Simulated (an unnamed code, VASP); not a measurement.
# Ga3Sb in VASP and in the unnamed code

```
Ga Sb
1.0
    -2.16630    2.23550    4.78378
     2.17681   -2.15945    4.75405
     2.13162    2.12477   -4.74929
Ga Sb
3 1
Direct
  0.73349 0.24705 0.48655
  0.27834 0.74675 0.53601
  0.52464 0.50643 0.04302
  0.99214 0.02016 0.99531
```

Change from the starting cell: kmesh displaced: [4, 4, 6] Gamma-centred.

Alike in both runs: task single point; functional PBEsol; k mesh 4 × 4 × 6; occupations gaussian, width 0.1 eV; no spin polarisation.

|  | VASP | unnamed code |
| --- | --- | --- |
| version | VASP 6.6.1 | unnamed code |
| potentials or method | VASP PAW PBE potentials, release 64 (Ga_d, Sb), cutoff 520 eV | scalar-relativistic, plane waves, PAW |
| valence electrons in the cell | 44 | 54 |

The unnamed code gave:

```
gap on the k mesh at the Fermi level (eV)                     : none
pressure (GPa)                                                : -3.0
traceless stress, the component that is largest in VASP (GPa) : -1.87
rms of the force components (eV/Å)                            : 0.101
```

**Question.** Which values does VASP return?

**Answer.** gap on the k mesh at the Fermi level (eV): none; pressure (GPa): -3.0; traceless stress, the component that is largest in VASP (GPa): -1.88; rms of the force components (eV/Å): 0.103.

VASP's potentials were made for PBE, not for PBEsol. Atom by atom the forces differ by 0.003 eV/Å (rms over components). A gap of «none» marks a metal or a gap that the smearing closes. VASP's potentials hold 44 valence electrons a cell and the unnamed code's 54, so a difference there can come from the potentials and not from the codes.

The k mesh is coarse, so the values compare programs but aren't converged. Neither program's run includes spin-orbit coupling.

How long it took:

- unnamed code: 13 s of wall time on 1 thread of an Intel Xeon Platinum 8488C (Sapphire Rapids), started by `dft run input.yaml --threads 1 --pin off --max-ram 2560MiB --backend cpu --events-out ev --progress --plain --runs-dir out`.

Each run was timed once on a host shared with other jobs, which can slow it. A time includes anything else that the run computed. The unnamed code was a development build. These times show the scale of the cost.
